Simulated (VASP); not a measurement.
# Zr2Si2C (P-4m2) in VASP: further runs

Runs on Zr2Si2C. Level: PBE. Tasks: single point.

Everything below comes from runs of VASP 6.6.1. Logs are shortened: lines on timing, memory, paths and dates and some standing lists are left out, and cuts for length are marked.

### 1 The cell of the first run

It takes space group P-4m2 (No. 115, tetragonal). The conventional cell has a = 3.679 Å, b = 3.679 Å, c = 5.638 Å, α = 90.00°, β = 90.00°, γ = 90.00°. Zr (site symmetry 2mm) has 2 C at 2.60 Å and 6 Si at 2.72 to 2.87 Å and 4 Zr at 3.26 Å within 3.4 Å. Si (site symmetry 2mm) has 2 C at 2.11 Å and 6 Zr at 2.72 to 2.87 Å within 2.9 Å. Within 2.8 Å of C (site symmetry -4m2) lie 4 Si at 2.11 Å and 4 Zr at 2.60 Å.

### 2 Single point, PBE

Input file INCAR:

```
SYSTEM = Zr2Si2C
  ALGO = Normal
  EDIFF = 1E-7
  ENCUT = 520
  GGA = PE
  ISIF = 2
  ISMEAR = 0
  LASPH = .TRUE.
  LCHARG = .TRUE.
  LELF = .TRUE.
  LREAL = .FALSE.
  LVHAR = .TRUE.
  LWAVE = .FALSE.
  NBANDS = 47
  NELM = 60
  PREC = Accurate
  SIGMA = 0.2
```

Input file KPOINTS:

```
k-points
0
G
  6 6 2
  0 0 0
```

Input file POSCAR:

```
Zr2Si2C
1.0
    3.6786645326      0.0000000000      0.0000000000
    0.0000000000      3.6786645326      0.0000000000
    0.0000000000      0.0000000000     11.2768157457
Zr Si C
4 4 2
Direct
    0.0000000000      0.5000000000      0.4128005814
    1.0000000000      0.5000000000      0.9128005814
    0.5000000000      1.0000000000      0.0871994186
    0.5000000000      1.0000000000      0.5871994186
    0.0000000000      0.5000000000      0.1583660876
    0.0000000000      0.5000000000      0.6583660876
    0.5000000000      1.0000000000      0.3416339124
    0.5000000000      1.0000000000      0.8416339124
    0.0000000000      0.0000000000      0.2500000000
    0.0000000000      1.0000000000      0.7500000000
```

Potentials or basis: VASP PAW PBE potentials, release 64 (Zr_sv, Si, C).

Run with:

```console
$ cat potpaw_PBE.64/Zr_sv/POTCAR potpaw_PBE.64/Si/POTCAR potpaw_PBE.64/C/POTCAR > POTCAR
$ mpirun -np 1 vasp_std > vasp.out
```

OUTCAR:

```text
SYSTEM = Zr2Si2C
   EDIFF = 1E-7
   ENCUT = 520
   GGA = PE
   ISIF = 2
   ISMEAR = 0
   LASPH = .TRUE.
   LREAL = .FALSE.
   NELM = 60
   PREC = Accurate

 ion  position               nearest neighbor table
   1  0.000  0.500  0.413-   9 2.60   9 2.60   7 2.72   7 2.72   7 2.72   7 2.72   6 2.77   5 2.87
                             4 3.26   4 3.26   4 3.26   4 3.26
   2  0.000  0.500  0.913-  10 2.60  10 2.60   8 2.72   8 2.72   8 2.72   8 2.72   5 2.77   6 2.87
                             3 3.26   3 3.26   3 3.26   3 3.26
   3  0.500  0.000  0.087-   9 2.60   9 2.60   5 2.72   5 2.72   5 2.72   5 2.72   8 2.77   7 2.87
                             2 3.26   2 3.26   2 3.26   2 3.26
   4  0.500  0.000  0.587-  10 2.60  10 2.60   6 2.72   6 2.72   6 2.72   6 2.72   7 2.77   8 2.87
                             1 3.26   1 3.26   1 3.26   1 3.26
   5  0.000  0.500  0.158-   9 2.11   9 2.11   3 2.72   3 2.72   3 2.72   3 2.72   2 2.77   1 2.87

   6  0.000  0.500  0.658-  10 2.11  10 2.11   4 2.72   4 2.72   4 2.72   4 2.72   1 2.77   2 2.87

   7  0.500  0.000  0.342-   9 2.11   9 2.11   1 2.72   1 2.72   1 2.72   1 2.72   4 2.77   3 2.87

   8  0.500  0.000  0.842-  10 2.11  10 2.11   2 2.72   2 2.72   2 2.72   2 2.72   3 2.77   4 2.87

   9  0.000  0.000  0.250-   5 2.11   7 2.11   5 2.11   7 2.11   1 2.60   1 2.60   3 2.60   3 2.60

  10  0.000  0.000  0.750-   6 2.11   8 2.11   6 2.11   8 2.11   2 2.60   2 2.60   4 2.60   4 2.60

  LATTYP: Found a simple tetragonal cell.
 ALAT       =     3.6786645326
 C/A-ratio  =     3.0654645581

  Lattice vectors:

 A1 = (   3.6786645326,   0.0000000000,   0.0000000000)
 A2 = (   0.0000000000,   3.6786645326,   0.0000000000)
 A3 = (   0.0000000000,   0.0000000000,  11.2768157457)

Analysis of symmetry for initial positions (statically):
=====================================================================
 Subroutine PRICEL returns following result:

  LATTYP: Found a simple tetragonal cell.
 ALAT       =     3.6786645326
 C/A-ratio  =     1.5327322790

  Lattice vectors:

 A1 = (   3.6786645326,   0.0000000000,   0.0000000000)
 A2 = (   0.0000000000,   3.6786645326,   0.0000000000)
 A3 = (   0.0000000000,   0.0000000000,   5.6384078729)

   2 primitive cells build up your supercell.

 Routine SETGRP: Setting up the symmetry group for a
 simple tetragonal supercell.

 Subroutine GETGRP returns: Found  8 space group operations
 (whereof  8 operations were pure point group operations)
 out of a pool of 16 trial point group operations.

The static configuration has the point symmetry D_2d.

Analysis of symmetry for dynamics (positions and initial velocities):
=====================================================================
 Subroutine PRICEL returns following result:

  LATTYP: Found a simple tetragonal cell.
 ALAT       =     3.6786645326
 C/A-ratio  =     1.5327322790

  Lattice vectors:

 A1 = (   3.6786645326,   0.0000000000,   0.0000000000)
 A2 = (   0.0000000000,   3.6786645326,   0.0000000000)
 A3 = (   0.0000000000,   0.0000000000,   5.6384078729)

   2 primitive cells build up your supercell.

 Routine SETGRP: Setting up the symmetry group for a
 simple tetragonal supercell.

 Subroutine GETGRP returns: Found  8 space group operations
 (whereof  8 operations were pure point group operations)
 out of a pool of 16 trial point group operations.

The dynamic configuration has the point symmetry D_2d.

 Subroutine INISYM returns: Found  8 space group operations
 (whereof  8 operations are pure point group operations),
 and found     2 'primitive' translations

----------------------------------------------------------------------------------------

                                     Primitive cell

  volume of cell :      76.3022

  direct lattice vectors                    reciprocal lattice vectors
     3.678664533  0.000000000  0.000000000     0.271837780  0.000000000  0.000000000
     0.000000000  3.678664533  0.000000000     0.000000000  0.271837780  0.000000000
     0.000000000  0.000000000  5.638407873     0.000000000  0.000000000  0.177355030

  length of vectors
     3.678664533  3.678664533  5.638407873     0.271837780  0.271837780  0.177355030

  position of ions in fractional coordinates (direct lattice)
     0.000000000  0.500000000  0.825601163
     0.500000000  0.000000000  0.174398837
     0.000000000  0.500000000  0.316732175
     0.500000000  0.000000000  0.683267825
     0.000000000  0.000000000  0.500000000

  ion indices of the primitive-cell ions
   primitive index   ion index
                 1           1
                 2           4
                 3           6
                 4           7
                 5           9

----------------------------------------------------------------------------------------

 KPOINTS: k-points

Automatic generation of k-mesh.
 Grid dimensions read from file:
 generate k-points for:    6    6    2

 Generating k-lattice:

  Cartesian coordinates                     Fractional coordinates (reciprocal lattice)
     0.045306297  0.000000000  0.000000000     0.166666667  0.000000000  0.000000000
     0.000000000  0.045306297  0.000000000     0.000000000  0.166666667  0.000000000
     0.000000000  0.000000000  0.044338758     0.000000000  0.000000000  0.500000000

  Length of vectors
     0.045306297  0.045306297  0.044338758

  Shift w.r.t. Gamma in fractional coordinates (k-lattice)
     0.000000000  0.000000000  0.000000000

 Subroutine IBZKPT returns following result:
 ===========================================

 Found     20 irreducible k-points:

 Following reciprocal coordinates:
            Coordinates               Weight
  0.000000  0.000000  0.000000      1.000000
  0.166667  0.000000  0.000000      4.000000
  0.333333  0.000000  0.000000      4.000000
  0.500000  0.000000  0.000000      2.000000
  0.166667  0.166667  0.000000      4.000000
  0.333333  0.166667  0.000000      8.000000
[... 12 lines left out ...]
  0.500000  0.333333  0.500000      4.000000
  0.500000  0.500000  0.500000      1.000000
   k-points           NKPTS =     20   k-points in BZ     NKDIM =     20   number of bands    NBANDS=     47
   number of dos      NEDOS =    301   number of ions     NIONS =     10
   total plane-waves  NPLWV =  65856
   dimension x,y,z NGX =    28 NGY =   28 NGZ =   84
   dimension x,y,z NGXF=    56 NGYF=   56 NGZF=  168
   ions per type =               4   4   2
   NGX,Y,Z   is equivalent  to a cutoff of  12.65, 12.65, 12.38 a.u.
   NGXF,Y,Z  is equivalent  to a cutoff of  25.31, 25.31, 24.77 a.u.
 SYSTEM =  Zr2Si2C
   PREC   = accura    normal or accurate (medium, high low for compatibility)
   ISTART =      0    job   : 0-new  1-cont  2-samecut
   ICHARG =      2    charge: 1-file 2-atom 10-const
   ISPIN  =      1    spin polarized calculation?
   LNONCOLLINEAR =      F non collinear calculations
   LSORBIT =      F    spin-orbit coupling
   LASPH  =      T    aspherical Exc in radial PAW
   ENCUT  =  520.0 eV  38.22 Ry    6.18 a.u.   6.84  6.84 20.97*2*pi/ulx,y,z
   NELM   =     60;   NELMIN=  2; NELMDL= -5     # of ELM steps
   EDIFF  = 0.1E-06   stopping-criterion for ELM
   LREAL  =      F    real-space projection
   EDIFFG = 0.1E-05   stopping-criterion for IOM
   NSW    =      0    number of steps for IOM
   IBRION =     -1    ionic relax: 0-MD 1-quasi-New 2-CG
   NFREE  =      0    steps in history (QN), initial steepest desc. (CG)
   ISIF   =      2    stress and relaxation
   ISYM   =      2    0-nonsym 1-usesym 2-fastsym
   POTIM  = 0.5000    time-step for ionic-motion
   TEBEG  =    0.0;   TEEND  =   0.0 temperature during run
   PSTRESS=    0.0 pullay stress
   NELECT =      72.0000    total number of electrons
   NUPDOWN=      -1.0000    fix difference up-down
   EMIN   =  10.00;   EMAX   =-10.00  energy-range for DOS
   EFERMI =   0.00;   METHOD = LEGACY
   ISMEAR =     0;   SIGMA  =   0.20  broadening in eV -4-tet -1-fermi 0-gaus
   EFERMI_NEDOS =   21; number of points for ismear=-14 and -15
   IALGO  =     38    algorithm
   IMIX   =      4    mixing-type and parameters
     AMIX     =   0.40;   BMIX     =  1.00
     AMIX_MAG =   1.60;   BMIX_MAG =  1.00
  volume/ion in A,a.u.               =      15.26       102.98
  Fermi-wavevector in a.u.,A,eV,Ry     =   1.274471  2.408401 22.099630  1.624277
  Thomas-Fermi vector in A             =   2.407237
   LORBIT       =      0    0 simple, 1 ext, 2 COOP (PROOUT), +10 PAW based schemes
   GGA     = PE    functional components
   LHFCALC =     F    Hartree Fock is set to
   AEXX    =    0.0000 exact exchange contribution
   IVDW    =     0    specifies the selected vdW correction
   LEPSILON=     F    determine dielectric tensor
   LRPA    =     F    only Hartree local field effects (RPA)
 non-spin polarized calculation
 Gauss-broadening in eV      SIGMA  =   0.20
  energy-cutoff  :      520.00
  volume of cell :      152.60
 maximum number of plane-waves:      4130
 NGX is ok and might be reduce to    28

 number of electron      71.9999998 magnetization

 Free energy of the ion-electron system (eV)
  ---------------------------------------------------
  ext. energy  EPLUGINS =         0.00000000
  ---------------------------------------------------
  free energy    TOTEN  =       -75.26471066 eV

  energy without entropy =      -75.12580939  energy(sigma->0) =      -75.19526002

 E-fermi :  10.2488     XC(G=0): -11.5568

 val. band max:       10.2135778543   @ k =   0.1667   0.1667   0.5000
 cond. band min:      10.2992107582   @ k =   0.1667   0.0000   0.5000
 fundamental gap:      0.0856329039
 Fermi energy:        10.2487591967

 k-point     1 :       0.0000    0.0000    0.0000
  band No.  band energies     occupation
      1     -38.5339      2.00000
      2     -38.5323      2.00000
      3     -38.4562      2.00000
      4     -38.4547      2.00000
      5     -16.8398      2.00000
      6     -16.7920      2.00000
[... 39 lines left out ...]
     46      12.2486      0.00000
     47      12.5265      0.00000
[... 948 lines left out ...]
     46      13.6962      0.00000
     47      14.6350      0.00000

------------------------ aborting loop because EDIFF is reached ----------------------------------------

  FORCE on cell =-STRESS in cart. coord.  units (eV):
  Direction    XX          YY          ZZ          XY          YZ          ZX
  --------------------------------------------------------------------------------------
  -------------------------------------------------------------------------------------
  Total       -0.6343531     -0.6343531      1.1750875      0.0000000      0.0000000      0.0000000
  in kB       -6.6600082     -6.6600082     12.3371237      0.0000000      0.0000000      0.0000000
  external PRESSURE =      -0.3276309 kB  Pullay stress =       0.0000000 kB

 VOLUME and BASIS-vectors are now :
 -----------------------------------------------------------------------------
  energy-cutoff  :      520.00
  volume of cell :      152.60
      direct lattice vectors                 reciprocal lattice vectors
     3.678664533  0.000000000  0.000000000     0.271837780  0.000000000  0.000000000
     0.000000000  3.678664533  0.000000000     0.000000000  0.271837780  0.000000000
     0.000000000  0.000000000 11.276815746     0.000000000  0.000000000  0.088677515

 POSITION                                       TOTAL-FORCE (eV/Angst)
 -----------------------------------------------------------------------------------
      0.00000      1.83933      4.65508        -0.000000      0.000000     -0.016920
      0.00000      1.83933     10.29348        -0.000000     -0.000000     -0.016920
      1.83933      0.00000      0.98333         0.000000      0.000000      0.016920
      1.83933      0.00000      6.62174         0.000000      0.000000      0.016920
      0.00000      1.83933      1.78587         0.000000     -0.000000     -0.121438
      0.00000      1.83933      7.42427         0.000000     -0.000000     -0.121438
      1.83933      0.00000      3.85254         0.000000     -0.000000      0.121438
      1.83933      0.00000      9.49095         0.000000     -0.000000      0.121438
      0.00000      0.00000      2.81920         0.000000     -0.000000      0.000000
      0.00000      0.00000      8.45761         0.000000     -0.000000     -0.000000
 -----------------------------------------------------------------------------------
    total drift:                                0.000000     -0.000000      0.000000

  FREE ENERGIE OF THE ION-ELECTRON SYSTEM (eV)
  ---------------------------------------------------
  free  energy   TOTEN  =       -75.2647106576 eV

  energy  without entropy=      -75.1258093882  energy(sigma->0) =      -75.19526002
```

Wall time 71 s (1 thread of Intel Xeon 6975P-C (Granite Rapids), shared host); peak memory 0.3 GiB.

Results:

| Quantity | Value |
| --- | --- |
| Free energy | -75.2647 eV |
| Pressure | 0.0 GPa |
| Largest force | 0.121 eV/Å |
| Band gap on the k mesh | zero (bands 36 and 37 overlap by 0.80 eV) |

Forces in eV/Å, atoms in the order of the input:
```
Zr   0.000  0.000 -0.017
Zr   0.000  0.000 -0.017
Zr   0.000  0.000  0.017
Zr   0.000  0.000  0.017
Si   0.000  0.000 -0.121
Si   0.000  0.000 -0.121
Si   0.000  0.000  0.121
Si   0.000  0.000  0.121
C    0.000  0.000  0.000
C    0.000  0.000  0.000
```

(Continued in part 2 of 2.)

The gap in the log of VASP goes by the Fermi energy; the results here count the filled bands.